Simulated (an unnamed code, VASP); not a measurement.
**ZnS: VASP beside the unnamed code**

Contents of INCAR:

```
SYSTEM = ZnS
  ALGO = Normal
  EDIFF = 1E-7
  ENCUT = 520
  GGA = PS
  ISIF = 2
  ISMEAR = 0
  LASPH = .True.
  LCHARG = .False.
  LREAL = .False.
  LWAVE = .False.
  NBANDS = 26
  NELM = 60
  PREC = Accurate
  SIGMA = 0.05
```

Contents of KPOINTS:

```
k-points
0
Gamma
  9 9 6
  0 0 0
```

Contents of POSCAR:

```
ZnS
1.0
    3.6869103465      0.0000000000      0.0000000000
   -1.8434551732      3.1929580215      0.0000000000
    0.0000000000      0.0000000000      6.0534967868
Zn S
2 2
Direct
    0.3275311763      0.6666666667      0.0054424479
    0.6724688237      0.3333333333      0.5054424479
    0.3191853083      0.6666666667      0.3795575521
    0.6808146917      0.3333333333      0.8795575521
```

Input for the unnamed code:

```yaml
crystal:
  lattice:
    - [3.6869103465, 0.0, 0.0]
    - [-1.8434551732, 3.1929580215, 0.0]
    - [0.0, 0.0, 6.0534967868]
  atoms:
    - { symbol: Zn, position: [0.3275311763, 0.6666666667, 0.0054424479] }
    - { symbol: Zn, position: [0.6724688237, 0.3333333333, 0.5054424479] }
    - { symbol: S, position: [0.3191853083, 0.6666666667, 0.3795575521] }
    - { symbol: S, position: [0.6808146917, 0.3333333333, 0.8795575521] }
basis:
  ecutwfc: 520.0
kpoints:
  mp_grid: { grid: [9, 9, 6] }
hamiltonian:
  xc: pbesol
  pseudopotentials: { kind: paw }
scf:
  occupations: { method: gaussian, width: 0.05 }
output:
  forces: true
  stress: true
  eigenvalues: true
  write_density: true
  write_potential: true
  elf: true
  volumetric_format: npy
```

Change from the starting cell: mode 10 frozen in at -0.053 Å, equal normal strain along x, y and z -0.0250.

Alike in both runs: task single point; functional PBEsol; k mesh 9 × 9 × 6; occupations gaussian, width 0.05 eV; no spin polarisation.

```csv
,VASP,unnamed code
version,VASP 6.6.1,unnamed code
potentials or method,"VASP PAW PBE potentials, release 64 (Zn, S)","scalar-relativistic, plane waves, PAW"
plane-wave cutoff (eV),520,520
valence electrons in the cell,36,36
```

|  | VASP | unnamed code | unnamed code less VASP |
| --- | --- | --- | --- |
| gap on the k mesh at the Fermi level (eV) | 2.50 | 2.48 | -0.012 |
| least direct gap on the mesh (eV) | 2.50 | 2.48 | -0.012 |
| pressure (GPa) | 7.6 | 7.4 | -0.28 |
| traceless stress, the component that is largest in VASP (GPa) | 2.93 | 2.91 | -0.020 |
| rms of the force components (eV/Å) | 0.367 | 0.365 | -0.0017 |

VASP's potentials were made for PBE, not for PBEsol. Atom by atom the forces differ by 0.002 eV/Å (rms over components).

Cost of the runs:

- unnamed code: 71 s of wall time on 1 thread of an Arm Neoverse N1, started by `dft run input.yaml --threads 1 --pin off --max-ram 2048MiB --backend cpu --events-out ev --progress --plain --runs-dir out`.

Each time is that of a single run on a shared host, so it is rough. A time includes anything else that the run computed. The unnamed code was a development build.
